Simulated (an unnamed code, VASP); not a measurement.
# ZrS2 in VASP and in the unnamed code

File INCAR:

```
PREC = Accurate
ENCUT = 500
EDIFF = 1E-7
ISMEAR = 0
SIGMA = 0.05
LREAL = False
LASPH = True
NELM = 120
ALGO = Normal
ISIF = 3
LWAVE = False
LCHARG = False
GGA = PE
IVDW = 12
IBRION = 2
NSW = 100
EDIFFG = -0.01
GGA_COMPAT = False
NELMIN = 4
```

File KPOINTS:

```
Automatic mesh
0
Gamma
  9 9 6
```

The input POSCAR:

```
ZrS2
1.0
    3.6354937265      0.0000000000      0.0000000000
   -1.8177468633      3.1484299225      0.0000000000
    0.0000000000      0.0000000000      5.7220639717
Zr S
1 2
Direct
    0.0310711301     -0.0137731554      0.0069399644
    0.2711910732      0.6942129775      0.2413387159
    0.6977377967      0.3195601779      0.7517213197
```

Input for the unnamed code:

```yaml
crystal:
  lattice:
    - [3.6354937265, 0.0, 0.0]
    - [-1.8177468633, 3.1484299225, 0.0]
    - [0.0, 0.0, 5.7220639717]
  atoms:
    - { symbol: Zr, position: [0.0310711301, -0.0137731554, 0.0069399644] }
    - { symbol: S, position: [0.2711910732, 0.6942129775, 0.2413387159] }
    - { symbol: S, position: [0.6977377967, 0.3195601779, 0.7517213197] }
basis:
  ecutwfc: 420
kpoints:
  mp_grid: { grid: [9, 9, 6] }
hamiltonian:
  xc: pbe
  dispersion: d3bj
scf:
  occupations: { method: gaussian, width: 0.05 }
output:
  forces: true
  stress: true
  eigenvalues: true
relax:
  adjacent_minimum: "off"
  f_tol: 0.01
  max_steps: 80
  cell: { stress_tol: 0.1 }
```

Change from the starting cell: atom 2 moved 0.45 Å; relaxed back.

Alike in both runs: task relaxation of cell and atoms; functional PBE; dispersion D3(BJ); k mesh 9 × 9 × 6; occupations gaussian, width 0.05 eV; no spin polarisation.

|  | VASP | unnamed code |
| --- | --- | --- |
| version | VASP 6.6.1 | unnamed code |
| potentials or method | VASP PAW PBE potentials, release 64 (Zr_sv, S), cutoff 500 eV | scalar-relativistic, plane waves, PAW |
| valence electrons in the cell | 24 | 24 |

The unnamed code gave:

```
gap on the k mesh at the Fermi level, each at its own relaxed structure (eV) : 0.70
relaxed volume (Å³/atom)                                                     : 21.82
relaxed cell length with the largest relative difference (Å)                 : 5.719
```

Task: Estimate VASP's values.

Result: gap on the k mesh at the Fermi level, each at its own relaxed structure (eV): 0.70; relaxed volume (Å³/atom): 21.81; relaxed cell length with the largest relative difference (Å): 5.723.

Cost of the runs:

|  | VASP | unnamed code |
| --- | --- | --- |
| wall time | not given | 258 s |
| run on | 1 core | 1 thread |
| processor | AMD EPYC 7R43 (Zen 3) | Intel Xeon Platinum 8259CL (Skylake/Cascade Lake) |
| launch command | `mpirun -np 1 vasp_std > vasp.out` | `dft run input.yaml --threads 1 --pin off --max-ram 2560MiB --backend cpu --events-out ev --progress --plain --runs-dir out` |

Each time is that of a single run on a shared host, so it is rough. The unnamed code's time covers its whole relaxation, of 7 steps. The unnamed code was a development build.
